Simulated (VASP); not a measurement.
# Ti12S in VASP: single point with PBE

Aim: the single point of Ti12S with PBE.

Everything below comes from runs of VASP 6.6.1. Logs are shortened: lines on timing, memory, paths and dates and some standing lists are left out, and cuts for length are marked.

## 1. The cell of the first run

The cell holds a slab with vacuum, 13 atoms: a = 5.876 Å, b = 4.650 Å, c = 21.284 Å, α = 90.00°, β = 90.00°, γ = 90.00°.

## 2. Single point, PBE

The input, INCAR:

```
PREC     = Accurate       # precision mode
ENCUT    = 520            # plane-wave cutoff, eV
EDIFF    = 1E-6           # SCF threshold, eV
ISMEAR   = 0              # smearing method
SIGMA    = 0.1            # smearing width, eV
LREAL    = False          # projectors in reciprocal space
LASPH    = True           # aspherical terms in the spheres
NELM     = 100            # most SCF steps
ALGO     = Normal         # electronic algorithm
ISIF     = 2              # what is computed and relaxed
LWAVE    = False          # write WAVECAR
LCHARG   = False          # write CHGCAR
LDIPOL   = True         
IDIPOL   = 3            
DIPOL    = 0.5 0.5 0.339
GGA      = PE             # functional
NBANDS   = 87             # bands
```

The input, KPOINTS:

```
Automatic mesh
0
Gamma
  5 6 1
```

The input, POSCAR:

```
Ti12S
1.0
    5.8763264169      0.0000000000      0.0000000000
    0.0000000000      4.6504654180      0.0000000000
    0.0000000000      0.0000000000     21.2842241737
Ti S
12 1
Direct
    0.0000000000      0.7500000000      0.1879326194
    0.5000000000      0.7500000000      0.1879326194
    0.2500000000      0.2500000000      0.2277825407
    0.7500000000      0.2500000000      0.2277825407
    0.2500000000      0.7500000000      0.3074823835
    0.7500000000      0.7500000000      0.3074823835
    0.0000000000      0.2500000000      0.3461291986
    0.5000000000      0.2500000000      0.3461291986
    0.0000000000      0.7500000000      0.4220680061
    0.5000000000      0.7500000000      0.4220680061
    0.2500000000      0.2500000000      0.4596937193
    0.7500000000      0.2500000000      0.4596937193
    0.2500000000      0.7500000000      0.5112330921
```

Potentials or basis: VASP PAW PBE potentials, release 64 (Ti_sv, S).

Started as:

```
> cat potpaw_PBE.64/Ti_sv/POTCAR potpaw_PBE.64/S/POTCAR > POTCAR
> mpirun -np 1 vasp_std > vasp.out
```

OUTCAR:

```text
PREC = Accurate
   ENCUT = 520
   EDIFF = 1E-6
   ISMEAR = 0
   LREAL = False
   LASPH = True
   NELM = 100
   ISIF = 2
   GGA = PE

 ion  position               nearest neighbor table
   1  0.000  0.750  0.188-   3 2.88   4 2.88   3 2.88   4 2.88
   2  0.500  0.750  0.188-   3 2.88   4 2.88   3 2.88   4 2.88
   3  0.250  0.250  0.228-   1 2.88   2 2.88   1 2.88   2 2.88   5 2.88   5 2.88   8 2.92   7 2.92

   4  0.750  0.250  0.228-   1 2.88   2 2.88   1 2.88   2 2.88   6 2.88   6 2.88   8 2.92   7 2.92
[... 5 lines left out ...]
   7  0.000  0.250  0.346-  11 2.83  12 2.83   9 2.83   9 2.83   5 2.87   5 2.87   6 2.87   6 2.87
                             3 2.92   4 2.92
   8  0.500  0.250  0.346-  11 2.83  12 2.83  10 2.83  10 2.83   5 2.87   5 2.87   6 2.87   6 2.87
                             3 2.92   4 2.92
   9  0.000  0.750  0.422-  13 2.40   7 2.83   7 2.83   6 2.85   5 2.85  11 2.86  12 2.86  11 2.86
                            12 2.86
  10  0.500  0.750  0.422-  13 2.40   8 2.83   8 2.83   6 2.85   5 2.85  11 2.86  12 2.86  11 2.86
                            12 2.86
  11  0.250  0.250  0.460-  13 2.57  13 2.57   7 2.83   8 2.83   9 2.86   9 2.86  10 2.86  10 2.86

  12  0.750  0.250  0.460-   7 2.83   8 2.83   9 2.86  10 2.86   9 2.86  10 2.86
  13  0.250  0.750  0.511-   9 2.40  10 2.40  11 2.57  11 2.57

  LATTYP: Found a simple orthorhombic cell.
 ALAT       =     4.6504654180
 B/A-ratio  =     1.2635996376
 C/A-ratio  =     4.5767944196

  Lattice vectors:

 A1 = (   0.0000000000,  -4.6504654180,   0.0000000000)
 A2 = (   5.8763264169,   0.0000000000,   0.0000000000)
 A3 = (   0.0000000000,   0.0000000000,  21.2842241737)

Analysis of symmetry for initial positions (statically):
=====================================================================
 Subroutine PRICEL returns:
 Original cell was already a primitive cell.

 Routine SETGRP: Setting up the symmetry group for a
 simple orthorhombic supercell.

 Subroutine GETGRP returns: Found  4 space group operations
 (whereof  1 operations were pure point group operations)
 out of a pool of  8 trial point group operations.

The static configuration has the point symmetry C_1 .
 The point group associated with its full space group is C_2v.

Analysis of symmetry for dynamics (positions and initial velocities):
=====================================================================
 Subroutine PRICEL returns:
 Original cell was already a primitive cell.

 Routine SETGRP: Setting up the symmetry group for a
 simple orthorhombic supercell.

 Subroutine GETGRP returns: Found  4 space group operations
 (whereof  1 operations were pure point group operations)
 out of a pool of  8 trial point group operations.

The dynamic configuration has the point symmetry C_1 .
 The point group associated with its full space group is C_2v.

 Subroutine INISYM returns: Found  4 space group operations
 (whereof  1 operations are pure point group operations),
 and found     1 'primitive' translations

----------------------------------------------------------------------------------------

                                     Primitive cell

  volume of cell :     581.6479

  direct lattice vectors                    reciprocal lattice vectors
     5.876326417  0.000000000  0.000000000     0.170174345  0.000000000  0.000000000
     0.000000000  4.650465418  0.000000000     0.000000000  0.215032241  0.000000000
     0.000000000  0.000000000 21.284224174     0.000000000  0.000000000  0.046983155

  length of vectors
     5.876326417  4.650465418 21.284224174     0.170174345  0.215032241  0.046983155

  position of ions in fractional coordinates (direct lattice)
     0.000000000  0.750000000  0.187932619
     0.500000000  0.750000000  0.187932619
     0.250000000  0.250000000  0.227782541
     0.750000000  0.250000000  0.227782541
     0.250000000  0.750000000  0.307482384
     0.750000000  0.750000000  0.307482384
     0.000000000  0.250000000  0.346129199
     0.500000000  0.250000000  0.346129199
     0.000000000  0.750000000  0.422068006
     0.500000000  0.750000000  0.422068006
     0.250000000  0.250000000  0.459693719
     0.750000000  0.250000000  0.459693719
     0.250000000  0.750000000  0.511233092

  ion indices of the primitive-cell ions
   primitive index   ion index
[... 37 lines left out ...]

 Found     12 irreducible k-points:

 Following reciprocal coordinates:
            Coordinates               Weight
  0.000000  0.000000  0.000000      1.000000
  0.200000  0.000000  0.000000      2.000000
  0.400000  0.000000  0.000000      2.000000
  0.000000  0.166667  0.000000      2.000000
  0.200000  0.166667  0.000000      4.000000
  0.400000  0.166667  0.000000      4.000000
  0.000000  0.333333  0.000000      2.000000
  0.200000  0.333333  0.000000      4.000000
  0.400000  0.333333  0.000000      4.000000
  0.000000  0.500000  0.000000      1.000000
  0.200000  0.500000  0.000000      2.000000
  0.400000  0.500000  0.000000      2.000000
   k-points           NKPTS =     12   k-points in BZ     NKDIM =     12   number of bands    NBANDS=     87
   number of dos      NEDOS =    301   number of ions     NIONS =     13
   total plane-waves  NPLWV = 276480
   dimension x,y,z NGX =    48 NGY =   36 NGZ =  160
   dimension x,y,z NGXF=    96 NGYF=   72 NGZF=  320
   ions per type =              12   1
   NGX,Y,Z   is equivalent  to a cutoff of  13.58, 12.87, 12.50 a.u.
   NGXF,Y,Z  is equivalent  to a cutoff of  27.16, 25.74, 24.99 a.u.
 SYSTEM =  unknown system
   PREC   = accura    normal or accurate (medium, high low for compatibility)
   ISTART =      0    job   : 0-new  1-cont  2-samecut
   ICHARG =      2    charge: 1-file 2-atom 10-const
   ISPIN  =      1    spin polarized calculation?
   LNONCOLLINEAR =      F non collinear calculations
   LSORBIT =      F    spin-orbit coupling
   LASPH  =      T    aspherical Exc in radial PAW
   ENCUT  =  520.0 eV  38.22 Ry    6.18 a.u.  10.93  8.65 39.57*2*pi/ulx,y,z
   NELM   =    100;   NELMIN=  2; NELMDL= -5     # of ELM steps
   EDIFF  = 0.1E-05   stopping-criterion for ELM
   LREAL  =      F    real-space projection
   EDIFFG = 0.1E-04   stopping-criterion for IOM
   NSW    =      0    number of steps for IOM
   IBRION =     -1    ionic relax: 0-MD 1-quasi-New 2-CG
   NFREE  =      0    steps in history (QN), initial steepest desc. (CG)
   ISIF   =      2    stress and relaxation
   ISYM   =      2    0-nonsym 1-usesym 2-fastsym
   POTIM  = 0.5000    time-step for ionic-motion
   TEBEG  =    0.0;   TEEND  =   0.0 temperature during run
   PSTRESS=    0.0 pullay stress
   NELECT =     150.0000    total number of electrons
   NUPDOWN=      -1.0000    fix difference up-down
   EMIN   =  10.00;   EMAX   =-10.00  energy-range for DOS
   EFERMI =   0.00;   METHOD = LEGACY
   ISMEAR =     0;   SIGMA  =   0.10  broadening in eV -4-tet -1-fermi 0-gaus
   EFERMI_NEDOS =   21; number of points for ismear=-14 and -15
   IALGO  =     38    algorithm
   IMIX   =      4    mixing-type and parameters
     AMIX     =   0.40;   BMIX     =  1.00
     AMIX_MAG =   1.60;   BMIX_MAG =  1.00
  volume/ion in A,a.u.               =      44.74       301.93
  Fermi-wavevector in a.u.,A,eV,Ry     =   1.042042  1.969174 14.773905  1.085851
  Thomas-Fermi vector in A             =   2.176690
   LORBIT       =      0    0 simple, 1 ext, 2 COOP (PROOUT), +10 PAW based schemes
   GGA     = PE    functional components
   LHFCALC =     F    Hartree Fock is set to
   AEXX    =    0.0000 exact exchange contribution
   IVDW    =     0    specifies the selected vdW correction
   LEPSILON=     F    determine dielectric tensor
   LRPA    =     F    only Hartree local field effects (RPA)
 non-spin polarized calculation
 Gauss-broadening in eV      SIGMA  =   0.10
  energy-cutoff  :      520.00
  volume of cell :      581.65
 maximum number of plane-waves:     15708
 NGX is ok and might be reduce to    48

 dipolmoment           0.000000      0.000000     -0.003369 electrons x Angstroem

 number of electron     150.0000021 magnetization

 dipolmoment           0.000000      0.000000      0.007286 electrons x Angstroem

 Free energy of the ion-electron system (eV)
  ---------------------------------------------------
  ext. energy  EPLUGINS =         0.00000000
  ---------------------------------------------------
  free energy    TOTEN  =       -94.90151585 eV

  energy without entropy =      -94.77583930  energy(sigma->0) =      -94.83867758

 E-fermi :   1.0139     XC(G=0):  -5.2655

 val. band max:        1.0099479348   @ k =   0.2000   0.5000   0.0000
 cond. band min:       1.0171807576   @ k =   0.4000   0.5000   0.0000
 fundamental gap:      0.0072328228
 Fermi energy:         1.0138686669

 k-point     1 :       0.0000    0.0000    0.0000
  band No.  band energies     occupation
      1     -56.0845      2.00000
      2     -56.0466      2.00000
      3     -56.0158      2.00000
      4     -56.0021      2.00000
      5     -55.8419      2.00000
      6     -55.7726      2.00000
[... 1069 lines left out ...]
     86       1.4145      0.00000
     87       1.4617      0.00000

------------------------ aborting loop because EDIFF is reached ----------------------------------------

 vacuum level on the upper side and lower side of the slab       (xc-potential included)        -0.106        -0.156

  FORCE on cell =-STRESS in cart. coord.  units (eV):
  Direction    XX          YY          ZZ          XY          YZ          ZX
  --------------------------------------------------------------------------------------
  -------------------------------------------------------------------------------------
  Total       -1.3017755     -4.8906149     -1.5645346      0.0000000      0.0000000      0.0000000
  in kB       -3.5858037    -13.4714361     -4.3095866      0.0000000      0.0000000      0.0000000
  external PRESSURE =      -7.1222754 kB  Pullay stress =       0.0000000 kB

 VOLUME and BASIS-vectors are now :
 -----------------------------------------------------------------------------
  energy-cutoff  :      520.00
  volume of cell :      581.65
      direct lattice vectors                 reciprocal lattice vectors
     5.876326417  0.000000000  0.000000000     0.170174345  0.000000000  0.000000000
     0.000000000  4.650465418  0.000000000     0.000000000  0.215032241  0.000000000
     0.000000000  0.000000000 21.284224174     0.000000000  0.000000000  0.046983155

 POSITION                                       TOTAL-FORCE (eV/Angst)
 -----------------------------------------------------------------------------------
      0.00000      3.48785      4.00000        -0.010813      0.000000      0.357776
      2.93816      3.48785      4.00000         0.010813     -0.000000      0.357776
      1.46908      1.16262      4.84817         0.000000     -0.000000      0.106784
      4.40724      1.16262      4.84817         0.000000     -0.000000      0.106048
      1.46908      3.48785      6.54452         0.000000     -0.000000     -0.460992
      4.40724      3.48785      6.54452         0.000000     -0.000000     -0.551124
      0.00000      1.16262      7.36709        -0.055257     -0.000000     -0.025338
      2.93816      1.16262      7.36709         0.055257      0.000000     -0.025338
      0.00000      3.48785      8.98339        -0.785333     -0.000000     -0.183229
      2.93816      3.48785      8.98339         0.785333     -0.000000     -0.183229
      1.46908      1.16262      9.78422         0.000000     -0.000000      0.724939
      4.40724      1.16262      9.78422         0.000000     -0.000000     -0.234626
      1.46908      3.48785     10.88120         0.000000     -0.000000      0.010553
 -----------------------------------------------------------------------------------
    total drift:                               -0.000000      0.000000      0.000143

  FREE ENERGIE OF THE ION-ELECTRON SYSTEM (eV)
  ---------------------------------------------------
  free  energy   TOTEN  =       -94.9015158547 eV

  energy  without entropy=      -94.7758392962  energy(sigma->0) =      -94.83867758

 vacuum level on the upper side and lower side of the slab         4.701         4.642
```

Run time: 50 min. Hardware: 1 thread of Intel Xeon 8259CL, shared host; peak memory 0.82 GiB.

What came out:

```yaml
Free_energy: -94.9015 eV
Largest_force: 0.806 eV/Å
Band_gap_on_the_k_mesh: zero (bands 75 and 76 overlap by 0.43 eV)
```

Forces in eV/Å, atoms in the order of the input:
```
Ti  -0.011  0.000  0.358
Ti   0.011  0.000  0.358
Ti   0.000  0.000  0.107
Ti   0.000  0.000  0.106
Ti   0.000  0.000 -0.461
Ti   0.000  0.000 -0.551
Ti  -0.055  0.000 -0.025
Ti   0.055  0.000 -0.025
Ti  -0.785  0.000 -0.183
Ti   0.785  0.000 -0.183
Ti   0.000  0.000  0.725
Ti   0.000  0.000 -0.235
S    0.000  0.000  0.011
```

Levels at points of the mesh, in eV from the Fermi level:
| k point | band 72 | band 73 | band 74 | band 75 | band 76 | band 77 |
| --- | --- | --- | --- | --- | --- | --- |
| (0.00, 0.00, 0.00) | -0.56 | -0.48 | 0.08 | 0.31 | 0.31 | 0.33 |
| (0.00, 0.50, 0.00) | -0.52 | -0.49 | -0.05 | 0.06 | 0.08 | 0.08 |
